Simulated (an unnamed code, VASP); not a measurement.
Si9N8O6 in VASP and in the unnamed code

File INCAR:

```
SYSTEM = Si9N8O6
PREC     = Accurate       ! precision mode
ENCUT    = 520            ! plane-wave cutoff, eV
EDIFF    = 1E-7           ! SCF threshold, eV
ISMEAR   = 0              ! smearing method
SIGMA    = 0.02           ! smearing width, eV
LREAL    = Auto         
LASPH    = .TRUE.         ! aspherical terms in the spheres
NELM     = 60             ! most SCF steps
ALGO     = Normal         ! electronic algorithm
ISIF     = 2              ! what is computed and relaxed
LWAVE    = .FALSE.        ! write WAVECAR
LCHARG   = .TRUE.         ! write CHGCAR
GGA      = PE             ! functional
LELF     = .TRUE.         ! ELF
LVHAR    = .TRUE.       
NBANDS   = 73             ! bands
```

Contents of KPOINTS:

```
regular mesh
0
G
  4 4 4
  0 0 0
```

Contents of POSCAR:

```
Si9N8O6
1.0
    6.8265440000     -0.0949610000     -0.3225950000
   -0.0870250000      6.8824450000     -0.5107500000
   -0.3183600000     -0.5234160000      6.1811740000
Si N O
9 8 6
Direct
    0.7504088884      0.3976863293      0.6825735233
    0.2092715128      0.4919458356      0.7032678481
    0.0556534627      0.0849848886      0.6548712840
    0.5926443924      0.6281924519      0.9372595149
    0.2655668727      0.4778331136      0.2186047973
    0.5080506175      0.7653067758      0.5454063663
    0.4562901336      0.2020283026      0.4754494782
    0.9035089119      0.6407764929      0.3865929270
    0.8747224579      0.9544410627      0.2021059987
    0.1465523585      0.9485151449      0.8724031763
    0.3435929421      0.5594346253      0.9794750783
    0.7691856667      0.7264252709      0.1384238336
    0.9650105268      0.5313606837      0.6339501500
    0.2494675303      0.2381164562      0.6302802608
    0.3126211156      0.6029303876      0.4981044678
    0.9858132459      0.8973115801      0.4512487366
    0.0985370697      0.9236817744      0.0396254709
    0.0245063065      0.4800635673      0.2068929547
    0.4885114487      0.9605780015      0.4287784254
    0.3713935849      0.2648190524      0.2335054347
    0.5628249584      0.8249881697      0.8079792609
    0.8751223109      0.2015285084      0.7637718799
    0.6678369927      0.6051581296      0.4504354372
```

Input for the unnamed code:

```yaml
crystal:
  lattice:
    - [6.826544, -0.094961, -0.322595]
    - [-0.087025, 6.882445, -0.51075]
    - [-0.31836, -0.523416, 6.181174]
  atoms:
    - { symbol: Si, position: [0.7504088884, 0.3976863293, 0.6825735233] }
    - { symbol: Si, position: [0.2092715128, 0.4919458356, 0.7032678481] }
    - { symbol: Si, position: [0.0556534627, 0.0849848886, 0.654871284] }
    - { symbol: Si, position: [0.5926443924, 0.6281924519, 0.9372595149] }
    - { symbol: Si, position: [0.2655668727, 0.4778331136, 0.2186047973] }
    - { symbol: Si, position: [0.5080506175, 0.7653067758, 0.5454063663] }
    - { symbol: Si, position: [0.4562901336, 0.2020283026, 0.4754494782] }
    - { symbol: Si, position: [0.9035089119, 0.6407764929, 0.386592927] }
    - { symbol: Si, position: [0.8747224579, 0.9544410627, 0.2021059987] }
    - { symbol: "N", position: [0.1465523585, 0.9485151449, 0.8724031763] }
    - { symbol: "N", position: [0.3435929421, 0.5594346253, 0.9794750783] }
    - { symbol: "N", position: [0.7691856667, 0.7264252709, 0.1384238336] }
    - { symbol: "N", position: [0.9650105268, 0.5313606837, 0.63395015] }
    - { symbol: "N", position: [0.2494675303, 0.2381164562, 0.6302802608] }
    - { symbol: "N", position: [0.3126211156, 0.6029303876, 0.4981044678] }
    - { symbol: "N", position: [0.9858132459, 0.8973115801, 0.4512487366] }
    - { symbol: "N", position: [0.0985370697, 0.9236817744, 0.0396254709] }
    - { symbol: O, position: [0.0245063065, 0.4800635673, 0.2068929547] }
    - { symbol: O, position: [0.4885114487, 0.9605780015, 0.4287784254] }
    - { symbol: O, position: [0.3713935849, 0.2648190524, 0.2335054347] }
    - { symbol: O, position: [0.5628249584, 0.8249881697, 0.8079792609] }
    - { symbol: O, position: [0.8751223109, 0.2015285084, 0.7637718799] }
    - { symbol: O, position: [0.6678369927, 0.6051581296, 0.4504354372] }
basis:
  ecutwfc: 420
kpoints:
  mp_grid: { grid: [4, 4, 4] }
hamiltonian:
  xc: pbe
scf:
  occupations: { method: gaussian, width: 0.02 }
  n_extra_bands: 11
output:
  forces: true
  stress: true
  eigenvalues: true
  populations: true
  dos:
    method: { smearing: { sigma: 0.1, scheme: gaussian } }
    projected: true
    de: 0.02
  write_density: true
  write_potential: true
  elf: true
  volumetric_format: npy
```

Alike in both runs: task single point; functional PBE; k mesh 4 × 4 × 4; occupations gaussian, width 0.02 eV; no spin polarisation.

|  | VASP | unnamed code |
| --- | --- | --- |
| version | VASP 6.6.1 | unnamed code |
| potentials or method | VASP PAW PBE potentials, release 64 (Si, N, O) | scalar-relativistic, plane waves, PAW |
| plane-wave cutoff (eV) | 520 | 420 |
| valence electrons in the cell | 112 | 112 |

```tsv
	VASP	unnamed code	unnamed code less VASP
gap on the k mesh at the Fermi level (eV)	0.85	0.86	+0.002
least direct gap on the mesh (eV)	1.04	1.04	+0.003
rms of the force components (eV/Å)	0.130	0.004	-0.1257
```

Atom by atom the forces differ by 0.131 eV/Å (rms over components). One of these differences is far larger than is usual between the two programs; its cause wasn't traced.

Noted on VASP's run: the standard files for N, O and F lose accuracy on very short bonds.

Cost of the runs:

|  | VASP | unnamed code |
| --- | --- | --- |
| wall time | not given | 64 s |
| run on | 1 core | 2 threads |
| processor | Intel Xeon 8259CL | Arm Neoverse V2 |
| launch command | `mpirun -np 1 vasp_std > vasp.out` | `dft run input.yaml --threads 2 --pin off --max-ram 5120MiB --backend cpu --events-out ev --progress --plain --runs-dir out` |

Each run was timed once on a host shared with other jobs, which can slow it. A run may also have computed things that aren't shown. The unnamed code was a development build. These times show the scale of the cost.
